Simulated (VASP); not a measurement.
# TaAs (I4_1md) in VASP: single point with PBEsol

Aim: the single point of TaAs with PBEsol.

Program: VASP 6.6.1. These are calculated values, not measurements. Logs are shortened: lines on timing, memory, paths and dates and some standing lists are left out, and cuts for length are marked.

**1. The cell of the first run**

It takes space group I4_1md (No. 109, tetragonal). The conventional cell has a = 3.429 Å, b = 3.429 Å, c = 11.582 Å, α = 90.00°, β = 90.00°, γ = 90.00°. Ta (site symmetry 2mm) has 6 As at 2.59 to 2.60 Å and 8 Ta at 3.37 to 3.43 Å within 3.5 Å. As (site symmetry 2mm) has 6 Ta at 2.59 to 2.60 Å and 8 As at 3.37 to 3.43 Å within 3.5 Å.

**2. Single point, PBEsol**

File INCAR:

```
PREC     = Accurate       # precision mode
ENCUT    = 500            # plane-wave cutoff, eV
EDIFF    = 1E-6           # SCF threshold, eV
ISMEAR   = 0              # smearing method
SIGMA    = 0.1            # smearing width, eV
LREAL    = F              # projectors in reciprocal space
LASPH    = T              # aspherical terms in the spheres
NELM     = 120            # most SCF steps
ALGO     = Normal         # electronic algorithm
ISIF     = 2              # what is computed and relaxed
LWAVE    = F              # write WAVECAR
LCHARG   = F              # write CHGCAR
GGA      = PS             # functional
NBANDS   = 42             # bands
GGA_COMPAT= F
```

File KPOINTS:

```
regular mesh
0
Gamma
  10 10 4
```

File POSCAR:

```
TaAs
1.0
    3.4287004765      0.0000000000      0.0000000000
    0.0000000000      3.4287004765      0.0000000000
    0.0000000000      0.0000000000     11.5822644257
Ta As
4 4
Direct
    0.0000000000      0.5000000000      0.7503132539
    0.5000000000      0.5000000000      0.0003132539
    0.5000000000      0.0000000000      0.2503132539
    0.0000000000      0.0000000000      0.5003132539
    0.5000000000      0.0000000000      0.8322861661
    0.0000000000      0.0000000000      0.0822861661
    0.0000000000      0.5000000000      0.3322861661
    0.5000000000      0.5000000000      0.5822861661
```

Potentials or basis: VASP PAW PBE potentials, release 64 (Ta_pv, As).

Started as:

```console
$ cat potpaw_PBE.64/Ta_pv/POTCAR potpaw_PBE.64/As/POTCAR > POTCAR
$ mpirun -np 1 vasp_std > vasp.out
```

OUTCAR:

```text
PREC = Accurate
   ENCUT = 500
   EDIFF = 1E-6
   ISMEAR = 0
   LREAL = F
   LASPH = T
   NELM = 120
   ISIF = 2
   GGA = PS

 ion  position               nearest neighbor table
   1  0.000  0.500  0.750-   8 2.59   8 2.59   5 2.60   5 2.60   5 2.60   5 2.60   2 3.37   4 3.37
                             4 3.37   2 3.37
   2  0.500  0.500  0.000-   5 2.59   5 2.59   6 2.60   6 2.60   6 2.60   6 2.60   3 3.37   1 3.37
                             3 3.37   1 3.37
   3  0.500  0.000  0.250-   6 2.59   6 2.59   7 2.60   7 2.60   7 2.60   7 2.60   4 3.37   4 3.37
                             2 3.37   2 3.37
   4  0.000  0.000  0.500-   7 2.59   7 2.59   8 2.60   8 2.60   8 2.60   8 2.60   3 3.37   3 3.37
                             1 3.37   1 3.37
   5  0.500  0.000  0.832-   2 2.59   2 2.59   1 2.60   1 2.60   1 2.60   1 2.60
   6  0.000  0.000  0.082-   3 2.59   3 2.59   2 2.60   2 2.60   2 2.60   2 2.60
   7  0.000  0.500  0.332-   4 2.59   4 2.59   3 2.60   3 2.60   3 2.60   3 2.60
   8  0.500  0.500  0.582-   1 2.59   1 2.59   4 2.60   4 2.60   4 2.60   4 2.60

  LATTYP: Found a simple tetragonal cell.
 ALAT       =     3.4287004765
 C/A-ratio  =     3.3780333118

  Lattice vectors:

 A1 = (   3.4287004765,   0.0000000000,   0.0000000000)
 A2 = (   0.0000000000,   3.4287004765,   0.0000000000)
 A3 = (   0.0000000000,   0.0000000000,  11.5822644257)

Analysis of symmetry for initial positions (statically):
=====================================================================
 Subroutine PRICEL returns following result:

  LATTYP: Found a body centered tetragonal cell.
 ALAT       =     3.4287004765
 C/A-ratio  =     3.3780333118

  Lattice vectors:

 A1 = (  -1.7143502382,   1.7143502382,   5.7911322128)
 A2 = (   1.7143502383,  -1.7143502383,   5.7911322129)
 A3 = (   1.7143502382,   1.7143502383,  -5.7911322128)

   2 primitive cells build up your supercell.

 Routine SETGRP: Setting up the symmetry group for a
 simple tetragonal supercell.

 Subroutine GETGRP returns: Found  8 space group operations
 (whereof  4 operations were pure point group operations)
 out of a pool of 16 trial point group operations.

The static configuration has the point symmetry C_2v.
 The point group associated with its full space group is C_4v.

Analysis of symmetry for dynamics (positions and initial velocities):
=====================================================================
 Subroutine PRICEL returns following result:

  LATTYP: Found a body centered tetragonal cell.
 ALAT       =     3.4287004765
 C/A-ratio  =     3.3780333118

  Lattice vectors:

[... 119 lines left out ...]
   LREAL  =      F    real-space projection
[... 7 lines left out ...]
   TEBEG  =    0.0;   TEEND  =   0.0 temperature during run
   PSTRESS=    0.0 pullay stress
   NELECT =      64.0000    total number of electrons
   NUPDOWN=      -1.0000    fix difference up-down
   EMIN   =  10.00;   EMAX   =-10.00  energy-range for DOS
   EFERMI =   0.00;   METHOD = LEGACY
   ISMEAR =     0;   SIGMA  =   0.10  broadening in eV -4-tet -1-fermi 0-gaus
   EFERMI_NEDOS =   21; number of points for ismear=-14 and -15
   IALGO  =     38    algorithm
   IMIX   =      4    mixing-type and parameters
     AMIX     =   0.40;   BMIX     =  1.00
     AMIX_MAG =   1.60;   BMIX_MAG =  1.00
  volume/ion in A,a.u.               =      17.02       114.86
  Fermi-wavevector in a.u.,A,eV,Ry     =   1.272870  2.405375 22.044124  1.620197
  Thomas-Fermi vector in A             =   2.405724
   LORBIT       =      0    0 simple, 1 ext, 2 COOP (PROOUT), +10 PAW based schemes
   GGA     = PS    functional components
   LHFCALC =     F    Hartree Fock is set to
   AEXX    =    0.0000 exact exchange contribution
   IVDW    =     0    specifies the selected vdW correction
   LEPSILON=     F    determine dielectric tensor
   LRPA    =     F    only Hartree local field effects (RPA)
 non-spin polarized calculation
 Gauss-broadening in eV      SIGMA  =   0.10
  energy-cutoff  :      500.00
  volume of cell :      136.16
 maximum number of plane-waves:      3488
 NGX is ok and might be reduce to    28

 number of electron      64.0000007 magnetization

 Free energy of the ion-electron system (eV)
  ---------------------------------------------------
  ext. energy  EPLUGINS =         0.00000000
  ---------------------------------------------------
  free energy    TOTEN  =       -75.45045175 eV

  energy without entropy =      -75.44560702  energy(sigma->0) =      -75.44802938

 E-fermi :   6.9973     XC(G=0): -12.1195

 val. band max:        6.9644287771   @ k =   0.5000   0.0000   0.0000
 cond. band min:       7.0071148594   @ k =   0.5000   0.0000   0.0000
 fundamental gap:      0.0426860823
 Fermi energy:         6.9973202787

 k-point     1 :       0.0000    0.0000    0.0000
  band No.  band energies     occupation
      1     -27.8585      2.00000
      2     -27.8131      2.00000
      3     -27.8131      2.00000
      4     -27.8087      2.00000
      5     -27.8087      2.00000
      6     -27.7264      2.00000
[... 1069 lines left out ...]
     41      10.1560      0.00000
     42      10.4073      0.00000

 [... further k-points ...]

------------------------ aborting loop because EDIFF is reached ----------------------------------------

  FORCE on cell =-STRESS in cart. coord.  units (eV):
  Direction    XX          YY          ZZ          XY          YZ          ZX
  --------------------------------------------------------------------------------------
  -------------------------------------------------------------------------------------
  Total        0.5752037      0.5752037      0.6561665      0.0000000      0.0000000      0.0000000
  in kB        6.7683015      6.7683015      7.7209737      0.0000000      0.0000000      0.0000000
  external PRESSURE =       7.0858589 kB  Pullay stress =       0.0000000 kB

 VOLUME and BASIS-vectors are now :
 -----------------------------------------------------------------------------
  energy-cutoff  :      500.00
  volume of cell :      136.16
      direct lattice vectors                 reciprocal lattice vectors
     3.428700476  0.000000000  0.000000000     0.291655689  0.000000000  0.000000000
     0.000000000  3.428700476  0.000000000     0.000000000  0.291655689  0.000000000
     0.000000000  0.000000000 11.582264426     0.000000000  0.000000000  0.086338903

 POSITION                                       TOTAL-FORCE (eV/Angst)
 -----------------------------------------------------------------------------------
      0.00000      1.71435      8.69033         0.000000      0.000000      0.003647
      1.71435      1.71435      0.00363         0.000000     -0.000000      0.003647
      1.71435      0.00000      2.89919        -0.000000      0.000000      0.003647
      0.00000      0.00000      5.79476         0.000000      0.000000      0.003647
      1.71435      0.00000      9.63976        -0.000000      0.000000     -0.003647
      0.00000      0.00000      0.95306         0.000000      0.000000     -0.003647
      0.00000      1.71435      3.84863         0.000000      0.000000     -0.003647
      1.71435      1.71435      6.74419         0.000000     -0.000000     -0.003647
 -----------------------------------------------------------------------------------
    total drift:                                0.000000      0.000000      0.000176

  FREE ENERGIE OF THE ION-ELECTRON SYSTEM (eV)
  ---------------------------------------------------
  free  energy   TOTEN  =       -75.4504517485 eV

  energy  without entropy=      -75.4456070193  energy(sigma->0) =      -75.44802938
```

OSZICAR:

```text
N       E                     dE             d eps       ncg     rms          rms(c)
DAV:   1     0.533310605962E+03    0.53331E+03   -0.32179E+04  5300   0.144E+03
DAV:   2    -0.494042856521E+02   -0.58271E+03   -0.56099E+03  6036   0.398E+02
DAV:   3    -0.784382302677E+02   -0.29034E+02   -0.28237E+02  6672   0.785E+01
DAV:   4    -0.790359791628E+02   -0.59775E+00   -0.59103E+00  6560   0.105E+01
DAV:   5    -0.790502393731E+02   -0.14260E-01   -0.14239E-01  6812   0.134E+00    0.316E+01
DAV:   6    -0.757211899597E+02    0.33290E+01   -0.10636E+01  6586   0.143E+01    0.137E+01
DAV:   7    -0.754869693880E+02    0.23422E+00   -0.12301E+00  7216   0.503E+00    0.294E+00
DAV:   8    -0.754509009201E+02    0.36068E-01   -0.11802E-01  6618   0.129E+00    0.339E-01
DAV:   9    -0.754505243944E+02    0.37653E-03   -0.76312E-03  6704   0.340E-01    0.151E-01
DAV:  10    -0.754504648007E+02    0.59594E-04   -0.43858E-04  6412   0.125E-01    0.362E-02
DAV:  11    -0.754504585361E+02    0.62646E-05   -0.16059E-04  6766   0.449E-02    0.197E-02
DAV:  12    -0.754504519291E+02    0.66070E-05   -0.33694E-05  6608   0.285E-02    0.242E-03
DAV:  13    -0.754504517485E+02    0.18058E-06   -0.19994E-06  5062   0.626E-03
   1 F= -.75450452E+02 E0= -.75448029E+02  d E =-.484473E-02
```

stdout:

```text
POSCAR found type information on POSCAR TaAs
 POSCAR found :  2 types and       8 ions
 scaLAPACK will be used
 -----------------------------------------------------------------------------
|                                                                             |
|                                                                             |
|     You enforced a specific xc type in the INCAR file but a different       |
|     I HOPE YOU KNOW WHAT YOU ARE DOING!                                     |
|                                                                             |
 -----------------------------------------------------------------------------

 LDA part: xc-table for (Slater+PW92), standard interpolation
 POSCAR, INCAR and KPOINTS ok, starting setup
 FFT: planning ... GRIDC
 FFT: planning ... GRID_SOFT
 FFT: planning ... GRID
 WAVECAR not read
 entering main loop
```

It took 9.8 min on 1 thread of Oxide Virtual Turin-like, shared host; peak memory 0.38 GiB.

What came out:

* Free energy: -75.4505 eV
* Pressure: 0.7 GPa
* Largest force: 0.004 eV/Å
* Band gap on the k mesh: 0.04 eV

Forces in eV/Å, atoms in the order of the input:
```
Ta   0.000  0.000  0.004
Ta   0.000  0.000  0.004
Ta   0.000  0.000  0.004
Ta   0.000  0.000  0.004
As   0.000  0.000 -0.004
As   0.000  0.000 -0.004
As   0.000  0.000 -0.004
As   0.000  0.000 -0.004
```

Caveat: the PAW data sets were made with another functional, which shifts forces and pressure a little; spin-orbit coupling is left out, which moves the levels of the heavy elements.
